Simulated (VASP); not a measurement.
# Sn (Fddd) in VASP: single point with r2SCAN

Aim: the single point of Sn with r2SCAN.

Program: VASP 6.6.1. These are calculated values, not measurements. Logs are shortened: lines on timing, memory, paths and dates and some standing lists are left out, and cuts for length are marked.

## Step 1: The cell of the first run

It takes space group Fddd (No. 70, orthorhombic). Conventional cell: a = 6.394 Å, b = 6.491 Å, c = 6.589 Å, α = 90.00°, β = 90.00°, γ = 90.00°. Within 3.7 Å of Sn (site symmetry 222) lie 4 Sn at 2.81 Å.

## Step 2: Single point, r2SCAN (strain +0.0150 x Voigt [1, -1, 0, 0, 0, 0])

Input file POSCAR:

```
Sn
1.0
    0.0000000000      3.1969160000      3.2456000000
    3.2942840000      0.0000000000      3.2456000000
    3.2942840000      3.1969160000      0.0000000000
Sn
2
Direct
    0.5000000000      0.5000000000      0.5000000000
    0.7500000000      0.7500000000      0.7500000000
```

Input file INCAR.step1:

```
SYSTEM = Sn
  ALGO = Normal
  EDIFF = 1E-4
  ENCUT = 520
  GGA = PE
  ISMEAR = 0
  LASPH = .TRUE.
  LCHARG = .FALSE.
  LREAL = .FALSE.
  LWAVE = .TRUE.
  NBANDS = 21
  NELM = 80
  PREC = Accurate
  SIGMA = 0.1
```

Input file INCAR.step2:

```
SYSTEM = Sn
  ALGO = Normal
  EDIFF = 1E-6
  ENCUT = 520
  ISIF = 2
  ISMEAR = 0
  ISTART = 1
  LASPH = .TRUE.
  LCHARG = .TRUE.
  LELF = .TRUE.
  LMIXTAU = .TRUE.
  LREAL = .FALSE.
  LVHAR = .TRUE.
  LWAVE = .FALSE.
  METAGGA = R2SCAN
  NBANDS = 21
  NELM = 80
  PREC = Accurate
  SIGMA = 0.1
```

Input file KPOINTS:

```
k-points
0
G
  12 12 12
  0 0 0
```

Potentials or basis: VASP PAW PBE potentials, release 64 (Sn_d).

Run with:

```sh
$ cat potpaw_PBE.64/Sn_d/POTCAR > POTCAR
$ cp INCAR.step1 INCAR
$ mpirun -np 1 vasp_std > vasp.out
$ cp INCAR.step2 INCAR
$ mpirun -np 1 vasp_std > vasp.out
```

OUTCAR:

```text
SYSTEM = Sn
   EDIFF = 1E-6
   ENCUT = 520
   ISIF = 2
   ISMEAR = 0
   ISTART = 1
   LASPH = .TRUE.
   LREAL = .FALSE.
   METAGGA = R2SCAN
   NELM = 80
   PREC = Accurate

 ion  position               nearest neighbor table
   1  0.500  0.500  0.500-   2 2.81   2 2.81   2 2.81   2 2.81
   2  0.750  0.750  0.750-   1 2.81   1 2.81   1 2.81   1 2.81

  LATTYP: Found a face centered orthorhombic cell.
 ALAT       =     6.3938320000
 B/A-ratio  =     1.0152284264
 C/A-ratio  =     1.0304568528

  Lattice vectors:

 A1 = (  -3.2942840000,   0.0000000000,  -3.2456000000)
 A2 = (  -3.2942840000,   3.1969160000,   0.0000000000)
 A3 = (   0.0000000000,   3.1969160000,  -3.2456000000)

Analysis of symmetry for initial positions (statically):
=====================================================================
 Subroutine PRICEL returns:
 Original cell was already a primitive cell.

 Routine SETGRP: Setting up the symmetry group for a
 face centered orthorhombic supercell.

 Subroutine GETGRP returns: Found  8 space group operations
 (whereof  4 operations were pure point group operations)
 out of a pool of  8 trial point group operations.

The static configuration has the point symmetry D_2 .
 The point group associated with its full space group is D_2h.

Analysis of symmetry for dynamics (positions and initial velocities):
=====================================================================
 Subroutine PRICEL returns:
 Original cell was already a primitive cell.

 Routine SETGRP: Setting up the symmetry group for a
 face centered orthorhombic supercell.

 Subroutine GETGRP returns: Found  8 space group operations
 (whereof  4 operations were pure point group operations)
 out of a pool of  8 trial point group operations.

The dynamic configuration has the point symmetry D_2 .
 The point group associated with its full space group is D_2h.

 Subroutine INISYM returns: Found  8 space group operations
 (whereof  4 operations are pure point group operations),
 and found     1 'primitive' translations

----------------------------------------------------------------------------------------

                                     Primitive cell

  volume of cell :      68.3624

  direct lattice vectors                    reciprocal lattice vectors
     0.000000000  3.196916000  3.245600000    -0.151778049  0.156400731  0.154054720
     3.294284000  0.000000000  3.245600000     0.151778049 -0.156400731  0.154054720
     3.294284000  3.196916000  0.000000000     0.151778049  0.156400731 -0.154054720

  length of vectors
     4.555676818  4.624524455  4.590487881     0.266890655  0.266890655  0.266890655

  position of ions in fractional coordinates (direct lattice)
     0.500000000  0.500000000  0.500000000
     0.750000000  0.750000000  0.750000000

  ion indices of the primitive-cell ions
   primitive index   ion index
                 1           1
                 2           2

----------------------------------------------------------------------------------------

 KPOINTS: k-points

Automatic generation of k-mesh.
 Grid dimensions read from file:
 generate k-points for:   12   12   12

 Generating k-lattice:

  Cartesian coordinates                     Fractional coordinates (reciprocal lattice)
    -0.012648171  0.013033394  0.012837893     0.083333333 -0.000000000 -0.000000000
     0.012648171 -0.013033394  0.012837893     0.000000000  0.083333333  0.000000000
     0.012648171  0.013033394 -0.012837893     0.000000000  0.000000000  0.083333333

  Length of vectors
     0.022240888  0.022240888  0.022240888

  Shift w.r.t. Gamma in fractional coordinates (k-lattice)
     0.000000000  0.000000000  0.000000000

 Subroutine IBZKPT returns following result:
 ===========================================

 Found    280 irreducible k-points:

 Following reciprocal coordinates:
            Coordinates               Weight
  0.000000  0.000000  0.000000      1.000000
  0.083333  0.000000  0.000000      8.000000
  0.166667  0.000000  0.000000      8.000000
  0.250000  0.000000 -0.000000      8.000000
  0.333333  0.000000 -0.000000      8.000000
  0.416667  0.000000 -0.000000      8.000000
[... 16 lines left out ...]
  0.500000  0.166667 -0.000000      8.000000
 -0.416667  0.166667  0.000000      8.000000
 [... further k-points ...]
   k-points           NKPTS =    280   k-points in BZ     NKDIM =    280   number of bands    NBANDS=     21
   number of dos      NEDOS =    301   number of ions     NIONS =      2
   total plane-waves  NPLWV =  46656
   dimension x,y,z NGX =    36 NGY =   36 NGZ =   36
   dimension x,y,z NGXF=    72 NGYF=   72 NGZF=   72
   ions per type =               2
   NGX,Y,Z   is equivalent  to a cutoff of  13.14, 12.94, 13.04 a.u.
   NGXF,Y,Z  is equivalent  to a cutoff of  26.27, 25.88, 26.08 a.u.
 SYSTEM =  Sn
   PREC   = accura    normal or accurate (medium, high low for compatibility)
   ISTART =      1    job   : 0-new  1-cont  2-samecut
   ICHARG =      0    charge: 1-file 2-atom 10-const
   ISPIN  =      1    spin polarized calculation?
   LNONCOLLINEAR =      F non collinear calculations
   LSORBIT =      F    spin-orbit coupling
   LASPH  =      T    aspherical Exc in radial PAW
   ENCUT  =  520.0 eV  38.22 Ry    6.18 a.u.   8.47  8.60  8.54*2*pi/ulx,y,z
   NELM   =     80;   NELMIN=  2; NELMDL=  0     # of ELM steps
   EDIFF  = 0.1E-05   stopping-criterion for ELM
   LREAL  =      F    real-space projection
[... 7 lines left out ...]
   TEBEG  =    0.0;   TEEND  =   0.0 temperature during run
   PSTRESS=    0.0 pullay stress
   NELECT =      28.0000    total number of electrons
   NUPDOWN=      -1.0000    fix difference up-down
   EMIN   =  10.00;   EMAX   =-10.00  energy-range for DOS
   EFERMI =   0.00;   METHOD = LEGACY
   ISMEAR =     0;   SIGMA  =   0.10  broadening in eV -4-tet -1-fermi 0-gaus
   EFERMI_NEDOS =   21; number of points for ismear=-14 and -15
   IALGO  =     38    algorithm
   IMIX   =      4    mixing-type and parameters
     AMIX     =   0.40;   BMIX     =  1.00
     AMIX_MAG =   1.60;   BMIX_MAG =  1.00
  volume/ion in A,a.u.               =      34.18       230.67
  Fermi-wavevector in a.u.,A,eV,Ry     =   1.215780  2.297492 20.111066  1.478122
  Thomas-Fermi vector in A             =   2.351156
   LORBIT       =      0    0 simple, 1 ext, 2 COOP (PROOUT), +10 PAW based schemes
   METAGGA = R2SCAN    functional components
   LHFCALC =     F    Hartree Fock is set to
   AEXX    =    0.0000 exact exchange contribution
   IVDW    =     0    specifies the selected vdW correction
   LEPSILON=     F    determine dielectric tensor
   LRPA    =     F    only Hartree local field effects (RPA)
 non-spin polarized calculation
 Gauss-broadening in eV      SIGMA  =   0.10
  energy-cutoff  :      520.00
  volume of cell :       68.36
 maximum number of plane-waves:      1870
 NGX is ok and might be reduce to    36

 number of electron      27.9999995 magnetization

 Free energy of the ion-electron system (eV)
  ---------------------------------------------------
  ext. energy  EPLUGINS =         0.00000000
  ---------------------------------------------------
  free energy    TOTEN  =       -49.47965069 eV

  energy without entropy =      -49.47940932  energy(sigma->0) =      -49.47953000

 E-fermi :   5.6155     XC(G=0):  -9.5904

 val. band max:        5.5820015154   @ k =   0.0000   0.0000   0.0000
 cond. band min:       5.6838560880   @ k =   0.0000   0.0000   0.0000
 fundamental gap:      0.1018545726
 Fermi energy:         5.6154954391

 k-point     1 :       0.0000    0.0000    0.0000
  band No.  band energies     occupation
      1     -16.8351      2.00000
      2     -16.8282      2.00000
      3     -16.8219      2.00000
      4     -16.7641      2.00000
      5     -16.7595      2.00000
      6     -16.4478      2.00000
[... 13 lines left out ...]
     20      13.6124      0.00000
     21      14.1002      0.00000

 k-point     2 :       0.0833    0.0000    0.0000
  band No.  band energies     occupation
      1     -16.8391      2.00000
      2     -16.8319      2.00000
      3     -16.8243      2.00000
      4     -16.7556      2.00000
      5     -16.7517      2.00000
      6     -16.4545      2.00000
[... 13 lines left out ...]
     20      13.0834      0.00000
     21      13.3944      0.00000

 k-point     3 :       0.1667    0.0000    0.0000
  band No.  band energies     occupation
      1     -16.8497      2.00000
      2     -16.8417      2.00000
      3     -16.8216      2.00000
      4     -16.7379      2.00000
      5     -16.7350      2.00000
      6     -16.4686      2.00000
[... 13 lines left out ...]
     20      12.6842      0.00000
     21      12.9003      0.00000

 k-point     4 :       0.2500    0.0000   -0.0000
  band No.  band energies     occupation
      1     -16.8601      2.00000
      2     -16.8509      2.00000
      3     -16.8153      2.00000
      4     -16.7202      2.00000
      5     -16.7181      2.00000
      6     -16.4825      2.00000
[... 13 lines left out ...]
     20      12.7330      0.00000
     21      12.8305      0.00000

 k-point     5 :       0.3333    0.0000   -0.0000
  band No.  band energies     occupation
      1     -16.8674      2.00000
      2     -16.8569      2.00000
      3     -16.8085      2.00000
      4     -16.7070      2.00000
      5     -16.7056      2.00000
      6     -16.4922      2.00000
[... 13 lines left out ...]
     20      13.2383      0.00000
     21      13.2767      0.00000

 k-point     6 :       0.4167    0.0000   -0.0000
  band No.  band energies     occupation
      1     -16.8715      2.00000
      2     -16.8599      2.00000
      3     -16.8033      2.00000
      4     -16.6997      2.00000
      5     -16.6986      2.00000
      6     -16.4972      2.00000
[... 13 lines left out ...]
     20      14.0599      0.00000
     21      14.1966      0.00000

 k-point     7 :       0.5000    0.0000   -0.0000
  band No.  band energies     occupation
      1     -16.8728      2.00000
      2     -16.8607      2.00000
      3     -16.8014      2.00000
      4     -16.6974      2.00000
      5     -16.6964      2.00000
      6     -16.4987      2.00000
[... 13 lines left out ...]
     20      14.7685      0.00000
     21      14.9583      0.00000
[... 291 lines left out ...]
      1     -16.8611      2.00000
      2     -16.8490      2.00000
      3     -16.8269      2.00000
      4     -16.7240      2.00000
      5     -16.6857      2.00000
      6     -16.5420      2.00000
[... 13 lines left out ...]
     20      13.3069      0.00000
     21      14.0488      0.00000

 k-point    21 :       0.3333    0.1667   -0.0000
  band No.  band energies     occupation
      1     -16.8749      2.00000
      2     -16.8584      2.00000
      3     -16.8094      2.00000
      4     -16.7070      2.00000
      5     -16.6685      2.00000
      6     -16.5578      2.00000
[... 13 lines left out ...]
     20      13.6717      0.00000
     21      14.2963      0.00000

 k-point    22 :       0.4167    0.1667   -0.0000
  band No.  band energies     occupation
      1     -16.8859      2.00000
      2     -16.8659      2.00000
      3     -16.7900      2.00000
      4     -16.6910      2.00000
      5     -16.6611      2.00000
      6     -16.5616      2.00000
[... 13 lines left out ...]
     20      14.3003      0.00000
     21      14.9350      0.00000

 k-point    23 :       0.5000    0.1667   -0.0000
  band No.  band energies     occupation
      1     -16.8920      2.00000
      2     -16.8713      2.00000
      3     -16.7740      2.00000
      4     -16.6777      2.00000
      5     -16.6652      2.00000
      6     -16.5525      2.00000
[... 13 lines left out ...]
     20      14.6467      0.00000
     21      15.0493      0.00000

 k-point    24 :      -0.4167    0.1667    0.0000
  band No.  band energies     occupation
      1     -16.8925      2.00000
      2     -16.8746      2.00000
      3     -16.7662      2.00000
      4     -16.6797      2.00000
      5     -16.6669      2.00000
      6     -16.5372      2.00000
[... 13 lines left out ...]
     20      13.8241      0.00000
     21      14.1027      0.00000

 [... further k-points ...]

------------------------ aborting loop because EDIFF is reached ----------------------------------------

  FORCE on cell =-STRESS in cart. coord.  units (eV):
  Direction    XX          YY          ZZ          XY          YZ          ZX
  --------------------------------------------------------------------------------------
  -------------------------------------------------------------------------------------
  Total        0.4347831      0.8973414      0.6836665      0.0000000      0.0000000      0.0000000
  in kB       10.1898077     21.0305697     16.0227720      0.0000000      0.0000000      0.0000000
  external PRESSURE =      15.7477165 kB  Pullay stress =       0.0000000 kB

 VOLUME and BASIS-vectors are now :
 -----------------------------------------------------------------------------
  energy-cutoff  :      520.00
  volume of cell :       68.36
      direct lattice vectors                 reciprocal lattice vectors
     0.000000000  3.196916000  3.245600000    -0.151778049  0.156400731  0.154054720
     3.294284000  0.000000000  3.245600000     0.151778049 -0.156400731  0.154054720
     3.294284000  3.196916000  0.000000000     0.151778049  0.156400731 -0.154054720

 POSITION                                       TOTAL-FORCE (eV/Angst)
 -----------------------------------------------------------------------------------
      3.29428      3.19692      3.24560         0.000000      0.000000      0.000000
      4.94143      4.79537      4.86840        -0.000000     -0.000000     -0.000000
 -----------------------------------------------------------------------------------
    total drift:                                0.000000      0.000000      0.000000

  FREE ENERGIE OF THE ION-ELECTRON SYSTEM (eV)
  ---------------------------------------------------
  free  energy   TOTEN  =       -49.4796506889 eV

  energy  without entropy=      -49.4794093159  energy(sigma->0) =      -49.47953000
```

Run time: 22 min. Hardware: 1 thread of AMD EPYC (Zen 3), shared host; peak memory 0.42 GiB.

Results:

* Free energy: -49.4797 eV
* Pressure: 1.6 GPa

Caveat: the cell differs from its parent crystal (strain +0.0150 x Voigt [1, -1, 0, 0, 0, 0]); the PAW data sets were made with another functional, which shifts forces and pressure a little; spin-orbit coupling is left out, which moves the levels of the heavy elements.
